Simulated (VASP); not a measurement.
# AgPt6 in VASP: single point with LDA

Aim: the single point of AgPt6 with LDA.

Program: VASP 6.6.1. These are calculated values, not measurements. Logs are shortened: lines on timing, memory, paths and dates and some standing lists are left out, and cuts for length are marked.

### Step 1. The cell of the first run

The cell holds a slab with vacuum, 7 atoms: a = 2.775 Å, b = 2.775 Å, c = 30.593 Å, α = 90.00°, β = 90.00°, γ = 60.00°.

### Step 2. Single point, LDA

INCAR reads:

```
PREC = Accurate ; ENCUT = 520
EDIFF = 1E-6 ; ISMEAR = 0
SIGMA = 0.1 ; LREAL = F
LASPH = T ; NELM = 100
ALGO = Normal ; ISIF = 2
LWAVE = F ; LCHARG = F
LDIPOL = T ; IDIPOL = 3
DIPOL = 0.5 0.5 0.500 ; NBANDS = 44
```

KPOINTS reads:

```
regular mesh
0
Gamma
  18 18 1
```

POSCAR reads:

```
AgPt6
1.0
    2.7746870094      0.0000000000      0.0000000000
    1.3873435047      2.4029494377      0.0000000000
    0.0000000000      0.0000000000     30.5931347378
Pt Ag
6 1
Direct
    0.0000000000      0.0000000000      0.2812211033
    0.3333333333      0.3333333333      0.3545543101
    0.6666666667      0.6666666667      0.4268790802
    0.0000000000      0.0000000000      0.4991556775
    0.3333333333      0.3333333333      0.5719054928
    0.6666666667      0.6666666667      0.6456181882
    0.0000000000      0.0000000000      0.7206661480
```

Potentials or basis: VASP PAW LDA potentials, release 64 (Pt, Ag).

The run is started by

```bash
$ cat potpaw_LDA.64/Pt/POTCAR potpaw_LDA.64/Ag/POTCAR > POTCAR
$ mpirun -np 1 vasp_std > vasp.out
```

OUTCAR:

```text
PREC = Accurate
   ENCUT = 520
   EDIFF = 1E-6
   ISMEAR = 0
   LREAL = F
   LASPH = T
   NELM = 100
   ISIF = 2

 ion  position               nearest neighbor table
   1  0.000  0.000  0.281-   2 2.76   2 2.76   2 2.76
   2  0.333  0.333  0.355-   3 2.73   3 2.73   3 2.73   1 2.76   1 2.76   1 2.76
   3  0.667  0.667  0.427-   4 2.73   4 2.73   4 2.73   2 2.73   2 2.73   2 2.73
   4  0.000  0.000  0.499-   3 2.73   3 2.73   3 2.73   5 2.74   5 2.74   5 2.74
   5  0.333  0.333  0.572-   4 2.74   4 2.74   4 2.74   6 2.77   6 2.77   6 2.77
   6  0.667  0.667  0.646-   5 2.77   5 2.77   5 2.77   7 2.80   7 2.80   7 2.80
   7  0.000  0.000  0.721-   6 2.80   6 2.80   6 2.80

  LATTYP: Found a hexagonal cell.
 ALAT       =     2.7746870094
 C/A-ratio  =    11.0257966517

  Lattice vectors:

 A1 = (  -1.3873435047,  -2.4029494377,   0.0000000000)
 A2 = (   2.7746870094,   0.0000000000,   0.0000000000)
 A3 = (   0.0000000000,   0.0000000000,  30.5931347378)

Analysis of symmetry for initial positions (statically):
=====================================================================
 Subroutine PRICEL returns:
 Original cell was already a primitive cell.

 Routine SETGRP: Setting up the symmetry group for a
 hexagonal supercell.

 Subroutine GETGRP returns: Found  6 space group operations
 (whereof  6 operations were pure point group operations)
 out of a pool of 24 trial point group operations.

The static configuration has the point symmetry C_3v.

Analysis of symmetry for dynamics (positions and initial velocities):
=====================================================================
 Subroutine PRICEL returns:
 Original cell was already a primitive cell.

 Routine SETGRP: Setting up the symmetry group for a
 hexagonal supercell.

 Subroutine GETGRP returns: Found  6 space group operations
 (whereof  6 operations were pure point group operations)
 out of a pool of 24 trial point group operations.

The dynamic configuration has the point symmetry C_3v.

 Subroutine INISYM returns: Found  6 space group operations
 (whereof  6 operations are pure point group operations),
 and found     1 'primitive' translations

----------------------------------------------------------------------------------------

                                     Primitive cell

  volume of cell :     203.9777

  direct lattice vectors                    reciprocal lattice vectors
     2.774687009  0.000000000  0.000000000     0.360401010 -0.208077620  0.000000000
     1.387343505  2.402949438  0.000000000     0.000000000  0.416155240  0.000000000
     0.000000000  0.000000000 30.593134738     0.000000000  0.000000000  0.032687072

  length of vectors
     2.774687009  2.774687009 30.593134738     0.416155240  0.416155240  0.032687072

  position of ions in fractional coordinates (direct lattice)
     0.000000000  0.000000000  0.281221103
     0.333333333  0.333333333  0.354554310
     0.666666667  0.666666667  0.426879080
     0.000000000  0.000000000  0.499155677
     0.333333333  0.333333333  0.571905493
     0.666666667  0.666666667  0.645618188
     0.000000000  0.000000000  0.720666148

  ion indices of the primitive-cell ions
   primitive index   ion index
                 1           1
                 2           2
                 3           3
                 4           4
                 5           5
                 6           6
                 7           7

----------------------------------------------------------------------------------------

 KPOINTS: regular mesh

Automatic generation of k-mesh.
 Grid dimensions read from file:
 generate k-points for:   18   18    1

 Generating k-lattice:

  Cartesian coordinates                     Fractional coordinates (reciprocal lattice)
     0.020022278 -0.011559868  0.000000000     0.055555556  0.000000000  0.000000000
     0.000000000  0.023119736  0.000000000     0.000000000  0.055555556  0.000000000
     0.000000000  0.000000000  0.032687072     0.000000000  0.000000000  1.000000000

  Length of vectors
     0.023119736  0.023119736  0.032687072

  Shift w.r.t. Gamma in fractional coordinates (k-lattice)
     0.000000000  0.000000000  0.000000000

 Subroutine IBZKPT returns following result:
 ===========================================

 Found     37 irreducible k-points:

 Following reciprocal coordinates:
            Coordinates               Weight
  0.000000  0.000000  0.000000      1.000000
  0.055556 -0.000000  0.000000      6.000000
  0.111111 -0.000000  0.000000      6.000000
  0.166667 -0.000000  0.000000      6.000000
  0.222222 -0.000000  0.000000      6.000000
  0.277778 -0.000000  0.000000      6.000000
[... 16 lines left out ...]
  0.444444  0.111111  0.000000     12.000000
  0.500000  0.111111  0.000000     12.000000
 [... further k-points ...]
   k-points           NKPTS =     37   k-points in BZ     NKDIM =     37   number of bands    NBANDS=     44
   number of dos      NEDOS =    301   number of ions     NIONS =      7
   total plane-waves  NPLWV = 138240
   dimension x,y,z NGX =    24 NGY =   24 NGZ =  240
   dimension x,y,z NGXF=    48 NGYF=   48 NGZF=  480
   ions per type =               6   1
   NGX,Y,Z   is equivalent  to a cutoff of  14.38, 14.38, 13.04 a.u.
   NGXF,Y,Z  is equivalent  to a cutoff of  28.76, 28.76, 26.08 a.u.
 SYSTEM =  unknown system
   PREC   = accura    normal or accurate (medium, high low for compatibility)
   ISTART =      0    job   : 0-new  1-cont  2-samecut
   ICHARG =      2    charge: 1-file 2-atom 10-const
   ISPIN  =      1    spin polarized calculation?
   LNONCOLLINEAR =      F non collinear calculations
   LSORBIT =      F    spin-orbit coupling
   LASPH  =      T    aspherical Exc in radial PAW
   ENCUT  =  520.0 eV  38.22 Ry    6.18 a.u.   5.16  5.16 56.88*2*pi/ulx,y,z
   NELM   =    100;   NELMIN=  2; NELMDL= -5     # of ELM steps
   EDIFF  = 0.1E-05   stopping-criterion for ELM
   LREAL  =      F    real-space projection
   EDIFFG = 0.1E-04   stopping-criterion for IOM
   NSW    =      0    number of steps for IOM
   IBRION =     -1    ionic relax: 0-MD 1-quasi-New 2-CG
   NFREE  =      0    steps in history (QN), initial steepest desc. (CG)
   ISIF   =      2    stress and relaxation
   ISYM   =      2    0-nonsym 1-usesym 2-fastsym
   POTIM  = 0.5000    time-step for ionic-motion
   TEBEG  =    0.0;   TEEND  =   0.0 temperature during run
   PSTRESS=    0.0 pullay stress
   NELECT =      71.0000    total number of electrons
   NUPDOWN=      -1.0000    fix difference up-down
   EMIN   =  10.00;   EMAX   =-10.00  energy-range for DOS
   EFERMI =   0.00;   METHOD = LEGACY
   ISMEAR =     0;   SIGMA  =   0.10  broadening in eV -4-tet -1-fermi 0-gaus
   EFERMI_NEDOS =   21; number of points for ismear=-14 and -15
   IALGO  =     38    algorithm
   IMIX   =      4    mixing-type and parameters
     AMIX     =   0.40;   BMIX     =  1.00
     AMIX_MAG =   1.60;   BMIX_MAG =  1.00
  volume/ion in A,a.u.               =      29.14       196.64
  Fermi-wavevector in a.u.,A,eV,Ry     =   1.151596  2.176201 18.043678  1.326173
  Thomas-Fermi vector in A             =   2.288252
   LORBIT       =      0    0 simple, 1 ext, 2 COOP (PROOUT), +10 PAW based schemes
   GGA     = CA    functional components
   LHFCALC =     F    Hartree Fock is set to
   AEXX    =    0.0000 exact exchange contribution
   IVDW    =     0    specifies the selected vdW correction
   LEPSILON=     F    determine dielectric tensor
   LRPA    =     F    only Hartree local field effects (RPA)
 non-spin polarized calculation
 Gauss-broadening in eV      SIGMA  =   0.10
  energy-cutoff  :      520.00
  volume of cell :      203.98
 maximum number of plane-waves:      5535
 NGX is ok and might be reduce to    24
   NGX = 11   NGY = 11   NGZ =113

 dipolmoment           0.000000      0.000000      0.027757 electrons x Angstroem

 number of electron      71.0000000 magnetization

 dipolmoment           0.000000      0.000000     -0.033197 electrons x Angstroem

 Free energy of the ion-electron system (eV)
  ---------------------------------------------------
  ext. energy  EPLUGINS =         0.00000000
  ---------------------------------------------------
  free energy    TOTEN  =       -47.45551768 eV

  energy without entropy =      -47.39440040  energy(sigma->0) =      -47.42495904

 E-fermi :   2.9470     XC(G=0):  -7.6856

 val. band max:        2.9439531826   @ k =   0.4444   0.2222   0.0000
 cond. band min:       2.9485894079   @ k =   0.4444   0.2222   0.0000
 fundamental gap:      0.0046362253
 Fermi energy:         2.9470207451

 k-point     1 :       0.0000    0.0000    0.0000
  band No.  band energies     occupation
      1      -7.2369      2.00000
      2      -6.5053      2.00000
      3      -5.6230      2.00000
      4      -4.8426      2.00000
      5      -4.5212      2.00000
      6      -4.2633      2.00000
[... 36 lines left out ...]
     43       3.2523      0.00002
     44       7.7645      0.00000

 k-point     2 :       0.0556   -0.0000    0.0000
  band No.  band energies     occupation
      1      -7.1273      2.00000
      2      -6.3990      2.00000
      3      -5.5183      2.00000
      4      -4.7363      2.00000
      5      -4.4194      2.00000
      6      -4.1584      2.00000
[... 36 lines left out ...]
     43       4.0384      0.00000
     44       7.8412      0.00000

 k-point     3 :       0.1111   -0.0000    0.0000
  band No.  band energies     occupation
      1      -6.8073      2.00000
      2      -6.0910      2.00000
      3      -5.2188      2.00000
      4      -4.4344      2.00000
      5      -4.1304      2.00000
      6      -3.8604      2.00000
[... 976 lines left out ...]
     43       9.4169      0.00000
     44       9.7336      0.00000

 k-point    24 :       0.5000    0.1111    0.0000
  band No.  band energies     occupation
      1      -4.1194      2.00000
      2      -3.9053      2.00000
      3      -3.5550      2.00000
      4      -3.4983      2.00000
      5      -3.4160      2.00000
      6      -3.1374      2.00000
[... 36 lines left out ...]
     43       8.5747      0.00000
     44       8.9349      0.00000

 [... further k-points ...]

------------------------ aborting loop because EDIFF is reached ----------------------------------------

 vacuum level on the upper side and lower side of the slab       (xc-potential included)        -0.690         0.155

  FORCE on cell =-STRESS in cart. coord.  units (eV):
  Direction    XX          YY          ZZ          XY          YZ          ZX
  --------------------------------------------------------------------------------------
  -------------------------------------------------------------------------------------
  Total       -4.4763208     -4.4763208      0.3280275     -0.0000000     -0.0000000      0.0000000
  in kB      -35.1600250    -35.1600250      2.5765481     -0.0000000     -0.0000000      0.0000000
  external PRESSURE =     -22.5811673 kB  Pullay stress =       0.0000000 kB

 VOLUME and BASIS-vectors are now :
 -----------------------------------------------------------------------------
  energy-cutoff  :      520.00
  volume of cell :      203.98
      direct lattice vectors                 reciprocal lattice vectors
     2.774687009  0.000000000  0.000000000     0.360401010 -0.208077620  0.000000000
     1.387343505  2.402949438  0.000000000     0.000000000  0.416155240  0.000000000
     0.000000000  0.000000000 30.593134738     0.000000000  0.000000000  0.032687072

 POSITION                                       TOTAL-FORCE (eV/Angst)
 -----------------------------------------------------------------------------------
      0.00000      0.00000      8.60344         0.000000      0.000000     -0.023336
      1.38734      0.80098     10.84693         0.000000     -0.000000     -0.009981
      2.77469      1.60197     13.05957        -0.000000      0.000000     -0.003943
      0.00000      0.00000     15.27074         0.000000      0.000000      0.002763
      1.38734      0.80098     17.49638        -0.000000     -0.000000      0.003296
      2.77469      1.60197     19.75148        -0.000000     -0.000000      0.016809
      0.00000      0.00000     22.04744         0.000000      0.000000      0.014392
 -----------------------------------------------------------------------------------
    total drift:                                0.000000      0.000000     -0.000277

  FREE ENERGIE OF THE ION-ELECTRON SYSTEM (eV)
  ---------------------------------------------------
  free  energy   TOTEN  =       -47.4555176818 eV

  energy  without entropy=      -47.3944003969  energy(sigma->0) =      -47.42495904

 vacuum level on the upper side and lower side of the slab         7.851         8.717
```

Wall time 14 min (1 thread of Intel Xeon Platinum 8488C (Sapphire Rapids), shared host); peak memory 0.46 GiB.

Results:

| Quantity | Value |
| --- | --- |
| Free energy | -47.4555 eV |
| Largest force | 0.023 eV/Å |

Forces in eV/Å, atoms in the order of the input:
```
Pt   0.000  0.000 -0.023
Pt   0.000  0.000 -0.010
Pt   0.000  0.000 -0.004
Pt   0.000  0.000  0.003
Pt   0.000  0.000  0.003
Pt   0.000  0.000  0.017
Ag   0.000  0.000  0.014
```

Caveat: spin-orbit coupling is left out, which moves the levels of the heavy elements.
